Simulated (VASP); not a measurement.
# PtSe2 in VASP: further runs, part 2 of 2

VASP 6.6.1. The steps go on from the part before.

## 4. Single point, PBE+D3(BJ)

This run uses another cell than the first one.

The input, INCAR:

```
PREC     = Accurate       # precision mode
ENCUT    = 400            # plane-wave cutoff, eV
EDIFF    = 1E-6           # SCF threshold, eV
ISMEAR   = 0              # smearing method
SIGMA    = 0.1            # smearing width, eV
LREAL    = F              # projectors in reciprocal space
LASPH    = T              # aspherical terms in the spheres
NELM     = 120            # most SCF steps
ALGO     = Normal         # electronic algorithm
ISIF     = 2              # what is computed and relaxed
LWAVE    = F              # write WAVECAR
LCHARG   = F              # write CHGCAR
LDIPOL   = T            
IDIPOL   = 3            
DIPOL    = 0.5 0.5 0.255
GGA      = PE             # functional
IVDW     = 12             # dispersion correction
NBANDS   = 18             # bands
GGA_COMPAT= F            
NELMDL   = -8
```

The input, KPOINTS:

```
Automatic mesh
0
Gamma
  9 9 1
```

The input, POSCAR:

```
PtSe2
1.0
    3.5659183294      0.0000000000      0.0000000000
   -1.7829591647      3.0881758611      0.0000000000
    0.0000000000      0.0000000000     23.5292622539
Pt Se
1 2
Direct
    0.0000000000      0.0000000000      0.2553125338
    0.3333333333      0.6666666667      0.3193738523
    0.3333333333      0.6666666667      0.1912512152
```

Potentials or basis: VASP PAW PBE potentials, release 64 (Pt, Se).

Started as:

```sh
> cat potpaw_PBE.64/Pt/POTCAR potpaw_PBE.64/Se/POTCAR > POTCAR
> mpirun -np 1 vasp_std > vasp.out
```

OUTCAR:

```text
PREC = Accurate
   ENCUT = 400
   EDIFF = 1E-6
   ISMEAR = 0
   LREAL = F
   LASPH = T
   NELM = 120
   ISIF = 2
   GGA = PE
   IVDW = 12
   NELMDL = -8
 IVDW          = 12

 ion  position               nearest neighbor table
   1  0.000  0.000  0.255-   2 2.55   2 2.55   2 2.55   3 2.55   3 2.55   3 2.55
   2  0.333  0.667  0.319-   1 2.55   1 2.55   1 2.55
   3  0.333  0.667  0.191-   1 2.55   1 2.55   1 2.55

  LATTYP: Found a hexagonal cell.
 ALAT       =     3.5659183294
 C/A-ratio  =     6.5983738494

  Lattice vectors:

 A1 = (   3.5659183294,   0.0000000000,   0.0000000000)
 A2 = (  -1.7829591647,   3.0881758611,   0.0000000000)
 A3 = (   0.0000000000,   0.0000000000,  23.5292622539)

Analysis of symmetry for initial positions (statically):
=====================================================================
 Subroutine PRICEL returns:
 Original cell was already a primitive cell.

 Routine SETGRP: Setting up the symmetry group for a
 hexagonal supercell.

 Subroutine GETGRP returns: Found 12 space group operations
 (whereof  6 operations were pure point group operations)
 out of a pool of 24 trial point group operations.
[... 163 lines left out ...]
 fundamental gap:      0.0697524004
 Fermi energy:        -2.1538749796

 k-point     1 :       0.0000    0.0000    0.0000
  band No.  band energies     occupation
      1     -17.2496      2.00000
      2     -15.7483      2.00000
      3      -8.6049      2.00000
      4      -6.9775      2.00000
      5      -6.9775      2.00000
      6      -6.4329      2.00000
[... 229 lines left out ...]
      5      -7.0502      2.00000
      6      -6.9434      2.00000
[... 10 lines left out ...]
     17       6.3083      0.00000
     18       6.3920      0.00000

------------------------ aborting loop because EDIFF is reached ----------------------------------------

 vacuum level on the upper side and lower side of the slab       (xc-potential included)        -0.007        -0.007

 Edisp (eV)   -0.93480

 E8    (eV) :    -0.4274

  FORCE on cell =-STRESS in cart. coord.  units (eV):
  Direction    XX          YY          ZZ          XY          YZ          ZX
  --------------------------------------------------------------------------------------
  -------------------------------------------------------------------------------------
  Total      -0.01849    -0.01849     0.07241     0.00000     0.00000    -0.00000
  in kB      -0.11431    -0.11431     0.44774     0.00000     0.00000    -0.00000
  external pressure =        0.07 kB  Pullay stress =        0.00 kB

 VOLUME and BASIS-vectors are now :
 -----------------------------------------------------------------------------
  energy-cutoff  :      400.00
  volume of cell :      259.11
      direct lattice vectors                 reciprocal lattice vectors
     3.565918329  0.000000000  0.000000000     0.280432671  0.161907878  0.000000000
    -1.782959165  3.088175861  0.000000000     0.000000000  0.323815756  0.000000000
     0.000000000  0.000000000 23.529262254     0.000000000  0.000000000  0.042500270

 POSITION                                       TOTAL-FORCE (eV/Angst)
 -----------------------------------------------------------------------------------
      0.00000      0.00000      6.00732        -0.000000      0.000000     -0.000000
     -0.00000      2.05878      7.51463        -0.000000     -0.000000      0.034121
     -0.00000      2.05878      4.50000         0.000000     -0.000000     -0.034121
 -----------------------------------------------------------------------------------
    total drift:                                0.000000     -0.000000      0.000089

  FREE ENERGIE OF THE ION-ELECTRON SYSTEM (eV)
  ---------------------------------------------------
  free  energy   TOTEN  =       -13.8469181132 eV

  energy  without entropy=      -13.8307846475  energy(sigma->0) =      -13.83885138

 vacuum level on the upper side and lower side of the slab         2.611         2.611
```

stdout:

```text
POSCAR found type information on POSCAR PtSe
 POSCAR found :  2 types and       3 ions
 scaLAPACK will be used
 LDA part: xc-table for (Slater+PW92), standard interpolation
 POSCAR, INCAR and KPOINTS ok, starting setup
 FFT: planning ... GRIDC
 FFT: planning ... GRID_SOFT
 FFT: planning ... GRID
 WAVECAR not read
 entering main loop
```

Run time: 93 s. Hardware: 1 thread of Intel Xeon 8481C, shared host; peak memory 0.28 GiB.

What came out:

```
Free energy                : -13.8469 eV
Largest force              : 0.034 eV/Å
Band gap on the k mesh     : zero (bands 11 and 12 overlap by 0.71 eV)
Dispersion energy per atom : -0.312 eV
```

Forces on the atoms (eV/Å):
```
Pt   0.000  0.000  0.000
Se   0.000  0.000  0.034
Se   0.000  0.000 -0.034
```

Caveat: spin-orbit coupling is left out, which moves the levels of the heavy elements.

## 5. The runs side by side

```csv
cell,k mesh,gap on the mesh (eV),largest force (eV/Å)
"a = 3.318, b = 3.318, c = 32.000 Å, angles 90.0, 90.0, 120.0°, 3 atoms, atomic positions A",6 × 6 × 1,none,1.45
"a = 3.555, b = 3.555, c = 32.000 Å, angles 90.0, 90.0, 120.0°, 3 atoms, atomic positions B",9 × 9 × 1,none,-
"a = 3.566, b = 3.566, c = 23.529 Å, angles 90.0, 90.0, 120.0°, 3 atoms, atomic positions C",9 × 9 × 1,none,0.03
```

Alike in all rows: task single point; level PBE+D3(BJ); potentials or basis VASP PAW PBE potentials, release 64 (Pt, Se); no spin polarisation; cutoff (eV) 400; smearing gaussian 0.1 eV.

Caveats: some runs use coarse meshes; spin-orbit coupling is left out, which moves the levels of the heavy elements.

Total energies depend on the potentials used, so only differences within one code and one set of settings carry meaning.

The gap in the log of VASP goes by the Fermi energy; the results here count the filled bands.